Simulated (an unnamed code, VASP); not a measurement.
**SiW6: VASP beside the unnamed code**

```
CELL_PARAMETERS angstrom
4.46825 0.00000 0.00000
-2.23413 3.86962 0.00000
0.00000 0.00000 21.62591
ATOMIC_POSITIONS crystal
W 0.66667 0.33333 0.18496
W 0.33333 0.66667 0.22714
W 0.00000 0.00000 0.26931
W 0.66667 0.33333 0.30851
W 0.33333 0.66667 0.34830
W 0.00000 0.00000 0.38500
Si 0.00000 0.66667 0.50060
```

Alike in both runs: task single point; functional PBE; dispersion D3(BJ); k mesh 6 × 6 × 1; occupations gaussian, width 0.1 eV; no spin polarisation.

|  | VASP | unnamed code |
| --- | --- | --- |
| version | VASP 6.6.1 | unnamed code |
| potentials or method | VASP PAW PBE potentials, release 64 (W_sv, Si) | scalar-relativistic, plane waves, PAW |
| plane-wave cutoff (eV) | 520 | 420 |
| valence electrons in the cell | 88 | 88 |

```csv
,VASP,unnamed code,unnamed code less VASP
gap on the k mesh at the Fermi level (eV),none,none,-
rms of the force components (eV/Å),0.946,0.936,-0.0100
```

Atom by atom the forces differ by 0.021 eV/Å (rms over components). A gap of «none» marks a metal or a gap that the smearing closes.

Neither program's run includes spin-orbit coupling.

Time and hardware:

|  | VASP | unnamed code |
| --- | --- | --- |
| wall time | not given | 12 s |
| run on | 1 core | 1 thread |
| processor | Intel Xeon 6975P-C (Granite Rapids) | AMD EPYC 9R45 (Zen 5) |
| launch command | `mpirun -np 1 vasp_std > vasp.out` | `dft run input.yaml --threads 1 --pin off --max-ram 3072MiB --backend cpu --events-out ev --progress --plain --runs-dir out` |

Each run was timed once on a host shared with other jobs, which can slow it. A time includes anything else that the run computed. The unnamed code was a development build.
